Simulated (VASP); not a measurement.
# Ti6N in VASP: further runs, part 2 of 2

VASP 6.6.1.

## 3. Single point, PBE

Input file INCAR:

```
SYSTEM = Ti6N
ALGO     = Normal         ! electronic algorithm
DIPOL    = 0.5 0.5 0.359
EDIFF    = 1E-6           ! SCF threshold, eV
ENCUT    = 520            ! plane-wave cutoff, eV
GGA      = PE             ! functional
GGA_COMPAT= .FALSE.      
IDIPOL   = 3            
ISIF     = 2              ! what is computed and relaxed
ISMEAR   = 0              ! smearing method
LASPH    = .TRUE.         ! aspherical terms in the spheres
LCHARG   = .FALSE.        ! write CHGCAR
LDIPOL   = .TRUE.       
LREAL    = .FALSE.        ! projectors in reciprocal space
LWAVE    = .FALSE.        ! write WAVECAR
NBANDS   = 48             ! bands
NELM     = 120            ! most SCF steps
NELMDL   = -8           
PREC     = Accurate       ! precision mode
SIGMA    = 0.1            ! smearing width, eV
```

Input file KPOINTS:

```
k-points
0
G
  9 6 1
  0 0 0
```

Input file POSCAR:

```
Ti6N
1.0
    2.8319727861      0.0000000000      0.0000000000
    0.0000000000      4.5793473381      0.0000000000
    0.0000000000      0.0000000000     22.0506909470
Ti N
6 1
Direct
    0.5000000000      0.0000000000      0.1814002114
    0.0000000000      0.5000000000      0.2413504285
    0.5000000000      0.0000000000      0.3013006456
    0.5000000000      0.5000000000      0.3625816207
    0.0000000000      0.0000000000      0.4208167767
    0.5000000000      0.5000000000      0.4784743921
    0.6666666667      0.7500000000      0.5259974740
```

Potentials or basis: VASP PAW PBE potentials, release 64 (Ti_sv, N).

On the command line:

```
cat potpaw_PBE.64/Ti_sv/POTCAR potpaw_PBE.64/N/POTCAR > POTCAR
mpirun -np 1 vasp_std > vasp.out
```

OUTCAR:

```text
SYSTEM = Ti6N
   EDIFF = 1E-6
   ENCUT = 520
   GGA = PE
   ISIF = 2
   ISMEAR = 0
   LASPH = .TRUE.
   LREAL = .FALSE.
   NELM = 120
   NELMDL = -8
   PREC = Accurate

 ion  position               nearest neighbor table
   1  0.500  0.000  0.181-   3 2.64
   2  0.000  0.500  0.241-
   3  0.500  0.000  0.301-   1 2.64   4 2.66   4 2.66
   4  0.500  0.500  0.363-   6 2.56   3 2.66   3 2.66
   5  0.000  0.000  0.421-
   6  0.500  0.500  0.478-   7 1.62   4 2.56
   7  0.667  0.750  0.526-   6 1.62

  LATTYP: Found a simple orthorhombic cell.
 ALAT       =     2.8319727861
 B/A-ratio  =     1.6170167173
 C/A-ratio  =     7.7863357498

  Lattice vectors:

 A1 = (   2.8319727861,   0.0000000000,   0.0000000000)
 A2 = (   0.0000000000,   4.5793473381,   0.0000000000)
 A3 = (   0.0000000000,   0.0000000000,  22.0506909470)

Analysis of symmetry for initial positions (statically):
=====================================================================
 Subroutine PRICEL returns:
[... 195 lines left out ...]
      1     -56.7661      2.00000
      2     -56.7618      2.00000
      3     -56.6461      2.00000
      4     -56.4303      2.00000
      5     -56.3243      2.00000
      6     -55.9319      2.00000
[... 1213 lines left out ...]
     47       1.6170      0.00000
     48       1.7430      0.00000

 [... further k-points ...]

------------------------ aborting loop because EDIFF is reached ----------------------------------------

 vacuum level on the upper side and lower side of the slab       (xc-potential included)         1.439        -1.473

  FORCE on cell =-STRESS in cart. coord.  units (eV):
  Direction    XX          YY          ZZ          XY          YZ          ZX
  --------------------------------------------------------------------------------------
  -------------------------------------------------------------------------------------
  Total       -0.0265473     -1.0934428      0.0375095      1.9963875      4.1319119      2.7012601
  in kB       -0.1487359     -6.1262087      0.2101534     11.1851176     23.1497748     15.1342923
  external PRESSURE =      -2.0215970 kB  Pullay stress =       0.0000000 kB

 VOLUME and BASIS-vectors are now :
 -----------------------------------------------------------------------------
  energy-cutoff  :      520.00
  volume of cell :      285.97
      direct lattice vectors                 reciprocal lattice vectors
     2.831972786  0.000000000  0.000000000     0.353110738  0.000000000  0.000000000
     0.000000000  4.579347338  0.000000000     0.000000000  0.218371730  0.000000000
     0.000000000  0.000000000 22.050690947     0.000000000  0.000000000  0.045350053

 POSITION                                       TOTAL-FORCE (eV/Angst)
 -----------------------------------------------------------------------------------
      1.41599      0.00000      4.00000         0.009733      0.051426      0.339623
      0.00000      2.28967      5.32194         0.009138     -0.023835     -0.055180
      1.41599      0.00000      6.64389        -0.007769     -0.090978     -0.233993
      1.41599      2.28967      7.99518        -0.101278      0.080487     -0.508134
      0.00000      0.00000      9.27930        -0.076315     -1.013931      0.301398
      1.41599      2.28967     10.55069        -2.149818     -1.777533     -0.015475
      1.88798      3.43451     11.59861         2.316310      2.774365      0.171761
 -----------------------------------------------------------------------------------
    total drift:                               -0.000137     -0.000219     -0.000542

  FREE ENERGIE OF THE ION-ELECTRON SYSTEM (eV)
  ---------------------------------------------------
  free  energy   TOTEN  =       -51.1996512269 eV

  energy  without entropy=      -51.1445898170  energy(sigma->0) =      -51.17212052

 vacuum level on the upper side and lower side of the slab         6.534         3.466
```

OSZICAR:

```text
N       E                     dE             d eps       ncg     rms          rms(c)
DAV:   1     0.989922685225E+03    0.98992E+03   -0.41140E+04  3032   0.162E+03
DAV:   2     0.877714054490E+02   -0.90215E+03   -0.88197E+03  2840   0.522E+02
DAV:   3    -0.374173581236E+02   -0.12519E+03   -0.12173E+03  4336   0.169E+02
[... 29 lines left out ...]
DAV:  33    -0.511996414854E+02   -0.94671E-05   -0.42188E-07  1888   0.418E-03    0.240E-03
DAV:  34    -0.511996466917E+02   -0.52063E-05   -0.44579E-07  1960   0.400E-03    0.135E-03
DAV:  35    -0.511996496988E+02   -0.30071E-05   -0.28160E-07  1808   0.257E-03    0.685E-04
DAV:  36    -0.511996508163E+02   -0.11175E-05   -0.99567E-08  1776   0.147E-03    0.693E-04
DAV:  37    -0.511996512269E+02   -0.41058E-06   -0.50070E-08  1736   0.118E-03
   1 F= -.51199651E+02 E0= -.51172121E+02  d E =-.550614E-01
```

stdout:

```text
POSCAR found type information on POSCAR TiN
 POSCAR found :  2 types and       7 ions
 scaLAPACK will be used
 LDA part: xc-table for (Slater+PW92), standard interpolation
 POSCAR, INCAR and KPOINTS ok, starting setup
 FFT: planning ... GRIDC
 FFT: planning ... GRID_SOFT
 FFT: planning ... GRID
 WAVECAR not read
 entering main loop
```

It took 19 min on 1 thread of Oxide Virtual Turin-like, shared host; peak memory 0.5 GiB.

Results:

```
Free energy            : -51.1997 eV
Largest force          : 3.618 eV/Å
Band gap on the k mesh : zero (an odd number of electrons rules out a gap without spin polarisation)
```

Forces on the atoms (eV/Å):
```
Ti   0.010  0.051  0.340
Ti   0.009 -0.024 -0.055
Ti  -0.008 -0.091 -0.234
Ti  -0.101  0.080 -0.508
Ti  -0.076 -1.014  0.301
Ti  -2.150 -1.778 -0.015
N    2.316  2.774  0.172
```

## 4. Single point, PBE

Input file INCAR:

```
ALGO = Normal
DIPOL = 0.5 0.5 0.360
EDIFF = 1E-6
ENCUT = 520
GGA = PE
GGA_COMPAT = False
IDIPOL = 3
ISIF = 2
ISMEAR = 0
LASPH = True
LCHARG = False
LDIPOL = True
LREAL = False
LWAVE = False
NBANDS = 48
NELM = 120
NELMDL = -8
PREC = Accurate
SIGMA = 0.1
```

Input file KPOINTS:

```
k-points
0
Gamma
  9 6 1
```

Edit POSCAR of step 3 so:

```diff
@@ -14,2 +14,2 @@
     0.5000000000      0.5000000000      0.4784743921
-    0.6666666667      0.7500000000      0.5259974740
+    0.8333333333      0.6250000000      0.5332283258
```

On the command line:

```
cat potpaw_PBE.64/Ti_sv/POTCAR potpaw_PBE.64/N/POTCAR > POTCAR
mpirun -np 1 vasp_std > vasp.out
```

Run time: 23 min. Hardware: 1 thread of Oxide Virtual Turin-like, shared host; peak memory 0.5 GiB.

Results (log left out):

```
Free energy            : -51.6988 eV
Largest force          : 3.224 eV/Å
Band gap on the k mesh : zero (an odd number of electrons rules out a gap without spin polarisation)
```

Forces in eV/Å, atoms in the order of the input:
```
Ti   0.011  0.035  0.381
Ti   0.031 -0.022 -0.030
Ti  -0.003 -0.013 -0.308
Ti  -0.321  0.043 -0.441
Ti  -0.003 -0.591 -0.495
Ti  -2.840 -0.228  0.723
N    3.125  0.776  0.170
```

Levels at points of the mesh, in eV from the Fermi level:
```
           k point  band 35  band 36  band 37  band 38  band 39  band 40  band 41  band 42  band 43  band 44
(0.00, 0.00, 0.00)    -0.64    -0.55    -0.39    -0.17     0.15     0.22     0.40     0.52     0.67     0.87
(0.00, 0.50, 0.00)    -0.54    -0.46    -0.29    -0.25     0.17     0.27     0.35     0.48     0.54     0.88
```

## 5. Overview

| cell | gap on the mesh (eV) | largest force (eV/Å) |
| --- | --- | --- |
| as given, atomic positions A | none | 5.86 |
| as given, atomic positions B | none | 3.62 |
| as given, atomic positions C | none | 3.22 |

Alike in all rows: task single point; level PBE; potentials or basis VASP PAW PBE potentials, release 64 (Ti_sv, N); no spin polarisation; k mesh 9 × 6 × 1; cutoff (eV) 520; smearing gaussian 0.1 eV.

Total energies depend on the potentials used, so only differences within one code and one set of settings carry meaning.
